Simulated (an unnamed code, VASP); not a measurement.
One calculation of SnSeO, two programs

```
Sn O Se
1.0
     3.41321    0.00000    0.00000
    -1.70660    2.95592    0.00000
     0.00000    0.00000   29.70917
Sn O Se
1 1 1
Direct
  0.33333 0.66667 0.31233
  0.66667 0.33333 0.34664
  0.66667 0.33333 0.24984
```

Alike in both runs: task single point; functional PBE; k mesh 6 × 6 × 1; occupations fermi-dirac, width 0.2 eV; no spin polarisation.

|  | VASP | unnamed code |
| --- | --- | --- |
| version | VASP 6.6.1 | unnamed code |
| potentials or method | VASP PAW PBE potentials, release 64 (Sn_d, O, Se) | plane waves |
| plane-wave cutoff (eV) | 520 | 420 |
| valence electrons in the cell | 26 | 36 |

|  | VASP | unnamed code | unnamed code less VASP |
| --- | --- | --- | --- |
| rms of the force components (eV/Å) | 0.355 | 0.349 | -0.0062 |

Atom by atom the forces differ by 0.014 eV/Å (rms over components). The functional is the same, so the differences come from potentials, cutoffs and numerics. VASP's potentials hold 26 valence electrons a cell and the unnamed code's 36, so a difference there can come from the potentials and not from the codes.

How long it took:

- unnamed code: 1.5 s of wall time on 4 threads of an Arm Neoverse V2, started by `dft run input.yaml --threads 4 --pin off --max-ram 4608MiB --backend cpu --events-out ev --progress --plain --runs-dir out`.

Each time is that of a single run on a host shared with other jobs, which can slow it. A time includes anything else that the run computed. The unnamed code was a development build. These times show the scale of the cost.
